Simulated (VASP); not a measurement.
# Zr2S (P4/nmm) in VASP: single point with PBE

Aim: the single point of Zr2S with PBE.

All numbers are computed with VASP 6.6.1; they aren't measurements. Logs are shortened: lines on timing, memory, paths and dates and some standing lists are left out, and cuts for length are marked.

## Step 1: The cell of the first run

It takes space group P4/nmm (No. 129, tetragonal). Conventional cell: a = 4.996 Å, b = 4.996 Å, c = 4.997 Å, α = 90.00°, β = 90.00°, γ = 90.00°. Zr (site symmetry 4mm) has 1 S at 1.83 Å within 2.4 Å. Zr (site symmetry -4m2) has 4 Zr at 2.53 Å and 4 S at 2.87 Å within 3.3 Å. S (site symmetry 4mm) has 1 Zr at 1.83 Å within 2.4 Å.

The cell was built from a structure type or drawn by symmetry, and may not be a known phase.

## Step 2: Single point, PBE

Input file INCAR:

```
SYSTEM = Zr2S
  PREC = Accurate
  ENCUT = 520
  EDIFF = 1E-6
  ISMEAR = 0
  SIGMA = 0.1
  LREAL = .FALSE.
  LASPH = .TRUE.
  NELM = 80
  ALGO = Normal
  ISIF = 2
  LWAVE = .FALSE.
  LCHARG = .TRUE.
  GGA = PE
  LELF = .TRUE.
  LVHAR = .TRUE.
  NBANDS = 39
```

Input file KPOINTS:

```
Automatic mesh
0
G
  4 4 4
  0 0 0
```

Input file POSCAR:

```
Zr2S
1.0
    4.9962201900      0.0000000000      0.0000000000
    0.0000000000      4.9962201900      0.0000000000
    0.0000000000      0.0000000000      4.9971761100
Zr S
4 2
Direct
    0.5000000000      0.0000000000      0.0836780200
    0.0000000000      0.5000000000      0.9163219800
    0.5000000000      0.5000000000      0.0000000000
    0.0000000000      0.0000000000      0.0000000000
    0.5000000000      0.0000000000      0.7182388300
    0.0000000000      0.5000000000      0.2817611700
```

Potentials or basis: VASP PAW PBE potentials, release 64 (Zr_sv, S).

Started as:

```
> cat potpaw_PBE.64/Zr_sv/POTCAR potpaw_PBE.64/S/POTCAR > POTCAR
> mpirun -np 1 vasp_std > vasp.out
```

OUTCAR:

```text
SYSTEM = Zr2S
   PREC = Accurate
   ENCUT = 520
   EDIFF = 1E-6
   ISMEAR = 0
   LREAL = .FALSE.
   LASPH = .TRUE.
   NELM = 80
   ISIF = 2
   GGA = PE

 ion  position               nearest neighbor table
   1  0.500  0.000  0.084-   5 1.83   4 2.53   3 2.53   3 2.53   4 2.53   5 3.17   2 3.63   2 3.63
                             2 3.63   2 3.63
   2  0.000  0.500  0.916-   6 1.83   4 2.53   3 2.53   4 2.53   3 2.53   6 3.17   1 3.63   1 3.63
                             1 3.63   1 3.63
   3  0.500  0.500  0.000-   1 2.53   2 2.53   1 2.53   2 2.53   5 2.87   5 2.87   6 2.87   6 2.87
                             4 3.53   4 3.53   4 3.53   4 3.53
   4  0.000  0.000  0.000-   1 2.53   2 2.53   2 2.53   1 2.53   5 2.87   6 2.87   6 2.87   5 2.87
                             3 3.53   3 3.53   3 3.53   3 3.53
   5  0.500  0.000  0.718-   1 1.83   3 2.87   4 2.87   3 2.87   4 2.87   1 3.17
   6  0.000  0.500  0.282-   2 1.83   3 2.87   4 2.87   4 2.87   3 2.87   2 3.17

  LATTYP: Found a simple tetragonal cell.
 ALAT       =     4.9962201900
 C/A-ratio  =     1.0001913286

  Lattice vectors:

 A1 = (   4.9962201900,   0.0000000000,   0.0000000000)
 A2 = (   0.0000000000,   4.9962201900,   0.0000000000)
 A3 = (   0.0000000000,   0.0000000000,   4.9971761100)

Analysis of symmetry for initial positions (statically):
=====================================================================
 Subroutine PRICEL returns:
 Original cell was already a primitive cell.

 Routine SETGRP: Setting up the symmetry group for a
 simple tetragonal supercell.

 Subroutine GETGRP returns: Found 16 space group operations
 (whereof  8 operations were pure point group operations)
 out of a pool of 16 trial point group operations.

The static configuration has the point symmetry D_2d.
 The point group associated with its full space group is D_4h.

Analysis of symmetry for dynamics (positions and initial velocities):
=====================================================================
 Subroutine PRICEL returns:
 Original cell was already a primitive cell.

 Routine SETGRP: Setting up the symmetry group for a
 simple tetragonal supercell.

 Subroutine GETGRP returns: Found 16 space group operations
 (whereof  8 operations were pure point group operations)
 out of a pool of 16 trial point group operations.

The dynamic configuration has the point symmetry D_2d.
 The point group associated with its full space group is D_4h.

 Subroutine INISYM returns: Found 16 space group operations
 (whereof  8 operations are pure point group operations),
 and found     1 'primitive' translations

----------------------------------------------------------------------------------------

                                     Primitive cell

  volume of cell :     124.7406

  direct lattice vectors                    reciprocal lattice vectors
     4.996220190  0.000000000  0.000000000     0.200151307  0.000000000  0.000000000
     0.000000000  4.996220190  0.000000000     0.000000000  0.200151307  0.000000000
     0.000000000  0.000000000  4.997176110     0.000000000  0.000000000  0.200113019

  length of vectors
     4.996220190  4.996220190  4.997176110     0.200151307  0.200151307  0.200113019

  position of ions in fractional coordinates (direct lattice)
     0.500000000  0.000000000  0.083678020
     0.000000000  0.500000000  0.916321980
     0.500000000  0.500000000  0.000000000
     0.000000000  0.000000000  0.000000000
     0.500000000  0.000000000  0.718238830
     0.000000000  0.500000000  0.281761170

  ion indices of the primitive-cell ions
   primitive index   ion index
                 1           1
                 2           2
                 3           3
                 4           4
                 5           5
                 6           6

----------------------------------------------------------------------------------------

 KPOINTS: Automatic mesh

Automatic generation of k-mesh.
 Grid dimensions read from file:
 generate k-points for:    4    4    4

 Generating k-lattice:

  Cartesian coordinates                     Fractional coordinates (reciprocal lattice)
     0.050037827  0.000000000  0.000000000     0.250000000  0.000000000  0.000000000
     0.000000000  0.050037827  0.000000000     0.000000000  0.250000000  0.000000000
     0.000000000  0.000000000  0.050028255     0.000000000  0.000000000  0.250000000

  Length of vectors
     0.050037827  0.050037827  0.050028255

  Shift w.r.t. Gamma in fractional coordinates (k-lattice)
     0.000000000  0.000000000  0.000000000

 Subroutine IBZKPT returns following result:
 ===========================================

 Found     18 irreducible k-points:

 Following reciprocal coordinates:
            Coordinates               Weight
  0.000000  0.000000  0.000000      1.000000
  0.250000  0.000000  0.000000      4.000000
  0.500000  0.000000  0.000000      2.000000
  0.250000  0.250000  0.000000      4.000000
  0.500000  0.250000  0.000000      4.000000
  0.500000  0.500000  0.000000      1.000000
[... 10 lines left out ...]
  0.500000  0.250000  0.500000      4.000000
  0.500000  0.500000  0.500000      1.000000
   k-points           NKPTS =     18   k-points in BZ     NKDIM =     18   number of bands    NBANDS=     39
   number of dos      NEDOS =    301   number of ions     NIONS =      6
   total plane-waves  NPLWV =  64000
   dimension x,y,z NGX =    40 NGY =   40 NGZ =   40
   dimension x,y,z NGXF=    80 NGYF=   80 NGZF=   80
   ions per type =               4   2
   NGX,Y,Z   is equivalent  to a cutoff of  13.31, 13.31, 13.31 a.u.
   NGXF,Y,Z  is equivalent  to a cutoff of  26.62, 26.62, 26.61 a.u.
 SYSTEM =  Zr2S
   PREC   = accura    normal or accurate (medium, high low for compatibility)
   ISTART =      0    job   : 0-new  1-cont  2-samecut
   ICHARG =      2    charge: 1-file 2-atom 10-const
   ISPIN  =      1    spin polarized calculation?
   LNONCOLLINEAR =      F non collinear calculations
   LSORBIT =      F    spin-orbit coupling
   LASPH  =      T    aspherical Exc in radial PAW
   ENCUT  =  520.0 eV  38.22 Ry    6.18 a.u.   9.29  9.29  9.29*2*pi/ulx,y,z
   NELM   =     80;   NELMIN=  2; NELMDL= -5     # of ELM steps
   EDIFF  = 0.1E-05   stopping-criterion for ELM
   LREAL  =      F    real-space projection
[... 7 lines left out ...]
   TEBEG  =    0.0;   TEEND  =   0.0 temperature during run
   PSTRESS=    0.0 pullay stress
   NELECT =      60.0000    total number of electrons
   NUPDOWN=      -1.0000    fix difference up-down
   EMIN   =  10.00;   EMAX   =-10.00  energy-range for DOS
   EFERMI =   0.00;   METHOD = LEGACY
   ISMEAR =     0;   SIGMA  =   0.10  broadening in eV -4-tet -1-fermi 0-gaus
   EFERMI_NEDOS =   21; number of points for ismear=-14 and -15
   IALGO  =     38    algorithm
   IMIX   =      4    mixing-type and parameters
     AMIX     =   0.40;   BMIX     =  1.00
     AMIX_MAG =   1.60;   BMIX_MAG =  1.00
  volume/ion in A,a.u.               =      20.79       140.30
  Fermi-wavevector in a.u.,A,eV,Ry     =   1.282693  2.423938 22.385676  1.645301
  Thomas-Fermi vector in A             =   2.414989
   LORBIT       =      0    0 simple, 1 ext, 2 COOP (PROOUT), +10 PAW based schemes
   GGA     = PE    functional components
   LHFCALC =     F    Hartree Fock is set to
   AEXX    =    0.0000 exact exchange contribution
   IVDW    =     0    specifies the selected vdW correction
   LEPSILON=     F    determine dielectric tensor
   LRPA    =     F    only Hartree local field effects (RPA)
 non-spin polarized calculation
 Gauss-broadening in eV      SIGMA  =   0.10
  energy-cutoff  :      520.00
  volume of cell :      124.74
 maximum number of plane-waves:      3407
 NGX is ok and might be reduce to    40
   NGX = 19   NGY = 19   NGZ = 19

 number of electron      60.0000000 magnetization

 Free energy of the ion-electron system (eV)
  ---------------------------------------------------
  ext. energy  EPLUGINS =         0.00000000
  ---------------------------------------------------
  free energy    TOTEN  =       -28.48970700 eV

  energy without entropy =      -28.45473186  energy(sigma->0) =      -28.47221943

 E-fermi :   8.6519     XC(G=0): -10.4862

 val. band max:        8.5808957512   @ k =   0.5000   0.2500   0.5000
 cond. band min:       8.6573826345   @ k =   0.2500   0.0000   0.0000
 fundamental gap:      0.0764868833
 Fermi energy:         8.6519168042

 k-point     1 :       0.0000    0.0000    0.0000
  band No.  band energies     occupation
      1     -40.5603      2.00000
      2     -40.2333      2.00000
      3     -39.4566      2.00000
      4     -39.1552      2.00000
      5     -20.0174      2.00000
      6     -20.0174      2.00000
[... 31 lines left out ...]
     38      11.8703      0.00000
     39      12.0736      0.00000

 k-point     2 :       0.2500    0.0000    0.0000
  band No.  band energies     occupation
      1     -40.4939      2.00000
      2     -40.2499      2.00000
      3     -39.4538      2.00000
      4     -39.2277      2.00000
      5     -19.9352      2.00000
      6     -19.6658      2.00000
[... 31 lines left out ...]
     38      11.6758      0.00000
     39      11.8307      0.00000

 k-point     3 :       0.5000    0.0000    0.0000
  band No.  band energies     occupation
      1     -40.3483      2.00000
      2     -40.3483      2.00000
      3     -39.3743      2.00000
      4     -39.3743      2.00000
      5     -19.7308      2.00000
      6     -19.7308      2.00000
[... 31 lines left out ...]
     38      12.2678      0.00000
     39      12.2933      0.00000

 k-point     4 :       0.2500    0.2500    0.0000
  band No.  band energies     occupation
      1     -40.4324      2.00000
      2     -40.2470      2.00000
      3     -39.4692      2.00000
      4     -39.2965      2.00000
      5     -19.6575      2.00000
      6     -19.5014      2.00000
[... 31 lines left out ...]
     38      10.9077      0.00000
     39      11.5163      0.00000
[... 502 lines left out ...]
     38      11.8647      0.00000
     39      12.0281      0.00000

 k-point    17 :       0.5000    0.2500    0.5000
  band No.  band energies     occupation
      1     -40.3070      2.00000
      2     -40.3070      2.00000
      3     -39.4251      2.00000
      4     -39.4251      2.00000
      5     -19.4366      2.00000
      6     -19.4366      2.00000
[... 31 lines left out ...]
     38      11.3444      0.00000
     39      12.4272      0.00000

 k-point    18 :       0.5000    0.5000    0.5000
  band No.  band energies     occupation
      1     -40.2606      2.00000
      2     -40.2606      2.00000
      3     -39.4814      2.00000
      4     -39.4814      2.00000
      5     -19.2425      2.00000
      6     -19.2425      2.00000
[... 31 lines left out ...]
     38      11.6913      0.00000
     39      12.6631      0.00000

------------------------ aborting loop because EDIFF is reached ----------------------------------------

  FORCE on cell =-STRESS in cart. coord.  units (eV):
  Direction    XX          YY          ZZ          XY          YZ          ZX
  --------------------------------------------------------------------------------------
  -------------------------------------------------------------------------------------
  Total       25.9621661     25.9621661     73.1929858      0.0000000     -0.0000000      0.0000000
  in kB      333.4599737    333.4599737    940.0960996      0.0000000     -0.0000000      0.0000000
  external PRESSURE =     535.6720157 kB  Pullay stress =       0.0000000 kB

 VOLUME and BASIS-vectors are now :
 -----------------------------------------------------------------------------
  energy-cutoff  :      520.00
  volume of cell :      124.74
      direct lattice vectors                 reciprocal lattice vectors
     4.996220190  0.000000000  0.000000000     0.200151307  0.000000000  0.000000000
     0.000000000  4.996220190  0.000000000     0.000000000  0.200151307  0.000000000
     0.000000000  0.000000000  4.997176110     0.000000000  0.000000000  0.200113019

 POSITION                                       TOTAL-FORCE (eV/Angst)
 -----------------------------------------------------------------------------------
      2.49811      0.00000      0.41815        -0.000000      0.000000     22.637320
      0.00000      2.49811      4.57902         0.000000      0.000000    -22.637320
      2.49811      2.49811      0.00000        -0.000000      0.000000      0.000000
      0.00000      0.00000      0.00000         0.000000     -0.000000      0.000000
      2.49811      0.00000      3.58917         0.000000      0.000000    -21.051427
      0.00000      2.49811      1.40801         0.000000      0.000000     21.051427
 -----------------------------------------------------------------------------------
    total drift:                                0.000000      0.000000      0.000000

  FREE ENERGIE OF THE ION-ELECTRON SYSTEM (eV)
  ---------------------------------------------------
  free  energy   TOTEN  =       -28.4897069983 eV

  energy  without entropy=      -28.4547318616  energy(sigma->0) =      -28.47221943
```

Wall time 2.2 min (1 thread of Intel Xeon 8259CL, shared host); peak memory 0.27 GiB.

Results:

| Quantity | Value |
| --- | --- |
| Free energy | -28.4897 eV |
| Pressure | 53.6 GPa |
| Largest force | 22.637 eV/Å |
| Band gap on the k mesh | zero (bands 30 and 31 overlap by 1.39 eV) |

Forces in eV/Å, atoms in the order of the input:
```
Zr    0.000   0.000  22.637
Zr    0.000   0.000 -22.637
Zr    0.000   0.000   0.000
Zr    0.000   0.000   0.000
S     0.000   0.000 -21.051
S     0.000   0.000  21.051
```

Stress tensor (GPa, compression positive):
```
33.35  0.00  0.00
 0.00 33.35  0.00
 0.00  0.00 94.01
```

Caveat: the cell stands under pressure; forces of over 1 eV/Å act on the atoms, so gaps and moduli don't describe the material at rest.
